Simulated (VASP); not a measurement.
LiW16 (a cell with a defect), 17 atoms in the cell. The cell holds a defect, 17 atoms: a = 6.320 Å, b = 6.320 Å, c = 6.320 Å, α = 90.00°, β = 90.00°, γ = 90.00°. 

* Program: VASP 6.6.1
* Task: single point
* Functional: PBE
* Potentials or basis: VASP PAW PBE potentials, release 64 (W_sv, Li_sv)
* Cutoff: 520 eV
* k mesh: 3 × 3 × 3
* Occupations: gaussian, width 0.15 eV
* Spin: no spin polarisation
* Dipole correction: no
* Further INCAR settings: LREAL = Auto; ALGO = Normal; EDIFF = 1e-06; NBANDS = 128

Potentials or basis: VASP PAW PBE potentials, release 64 (W_sv, Li_sv).

Run with:

```bash
$ cat potpaw_PBE.64/W_sv/POTCAR potpaw_PBE.64/Li_sv/POTCAR > POTCAR
$ mpirun -np 1 vasp_std > vasp.out
```

Hardware: 1 thread of Intel(R) Xeon(R) Platinum 8259CL CPU @ 2.50GHz (Skylake/Cascade Lake) (shared host).

Task: Estimate the wall time of this run.

Result: Wall time 16 min on 1 thread of Intel(R) Xeon(R) Platinum 8259CL CPU @ 2.50GHz (Skylake/Cascade Lake), on a shared host, peak memory 0.48 GiB. Counts: scf iterations 18, k points 14.
